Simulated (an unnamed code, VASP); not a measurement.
**Two plane-wave programs on Cu**

```
CELL_PARAMETERS angstrom
-1.42740 1.42740 1.34108
1.42740 -1.42740 1.34108
1.42740 1.42740 -1.34108
ATOMIC_POSITIONS crystal
Cu 0.00000 0.00000 0.00000
```

Alike in both runs: functional LDA; k mesh 20 × 20 × 20; occupations gaussian, width 0.1 eV; no spin polarisation.

The unnamed code relaxed the structure, and its values are those at the end. VASP's run is a single point on that final structure, the one shown.

```csv
,VASP,unnamed code
version,VASP 6.6.1,unnamed code
potentials or method,"VASP PAW LDA potentials, release 64 (Cu), cutoff 520 eV","scalar-relativistic, plane waves, PAW"
valence electrons in the cell,11,19
```

|  | VASP | unnamed code | unnamed code less VASP |
| --- | --- | --- | --- |
| gap on the k mesh at the Fermi level (eV) | none | none | - |
| pressure (GPa) | 0.9 | 0.0 | -0.92 |

LDA's correlation is that of Perdew and Zunger in VASP and of Perdew and Wang (1992) in the unnamed code. A gap of «none» marks a metal or a gap that the smearing closes. VASP's potentials hold 11 valence electrons a cell and the unnamed code's 19, so a difference there can come from the potentials and not from the codes.

How long it took:

- unnamed code: 19 s of wall time on 1 thread of an AMD EPYC 9R45 (Zen 5), started by `dft run input.yaml --threads 1 --pin off --max-ram 2048MiB --backend cpu --events-out ev --progress --plain --runs-dir out`.

Each time is that of a single run on a shared host, so it is rough. The unnamed code's time covers its whole relaxation, of 7 steps. The unnamed code was a development build.
